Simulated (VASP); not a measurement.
A run of VASP 6.6.1 is set up as follows.

Contents of INCAR:

```
SYSTEM = Ta2AlN3
  PREC = Accurate
  ENCUT = 600
  EDIFF = 1E-6
  ISMEAR = 0
  SIGMA = 0.1
  LREAL = .FALSE.
  LASPH = .TRUE.
  NELM = 200
  ALGO = Normal
  ISIF = 2
  LWAVE = .FALSE.
  LCHARG = .FALSE.
  ISPIN = 2
  MAGMOM = 1 1 0 0 0 0
  LORBIT = 11
  LMAXMIX = 4
  GGA = PE
  NBANDS = 33
  GGA_COMPAT = .FALSE.
```

The input KPOINTS:

```
Automatic mesh
0
G
  6 6 2
  0 0 0
```

Contents of POSCAR:

```
Ta2AlN3
1.0
    3.3533372100      0.0000000000      0.0000000000
   -1.6766686000      2.9040752100      0.0000000000
    0.0000000000      0.0000000000      8.2139650900
Ta Al N
2 1 3
Direct
    0.0000000000      0.0000000000      0.0000000000
    0.6666666700      0.3333333300      0.3333333300
    0.3333333300      0.6666666700      0.6666666700
    0.3333333300      0.6666666700      0.9166666700
    0.6666666700      0.3333333300      0.5833333300
    0.0000000000      0.0000000000      0.2500000000
```

Potentials or basis: VASP PAW PBE potentials, release 64 (Ta_pv, Al, N).

Command:

```bash
$ cat potpaw_PBE.64/Ta_pv/POTCAR potpaw_PBE.64/Al/POTCAR potpaw_PBE.64/N/POTCAR > POTCAR
$ mpirun -np 1 vasp_std > vasp.out
```

Task: What does it give for the pressure?

Result: -6.5 GPa.

Task: Estimate the largest force.

Result: 2.215 eV/Å.

Task: Predict the net moment.

Result: 0.00 μB per cell.

Forces in eV/Å, atoms in the order of the input:
```
Ta   0.000  0.000  1.611
Ta   0.000  0.000  0.447
Al   0.000  0.000 -0.661
N    0.000  0.000 -2.215
N    0.000  0.000  1.678
N    0.000  0.000 -0.860
```

Caveat: the k points lie up to 0.38 Å⁻¹ apart, too coarse for converged energies and pressures of a metal; forces of over 1 eV/Å act on the atoms, so gaps and moduli don't describe the material at rest.

The PBE single point behind this (6 atoms in its input) took 1.8 min (wall time) on one MPI rank of Intel Xeon (Emerald Rapids). The host was shared with other jobs, which can slow a run.
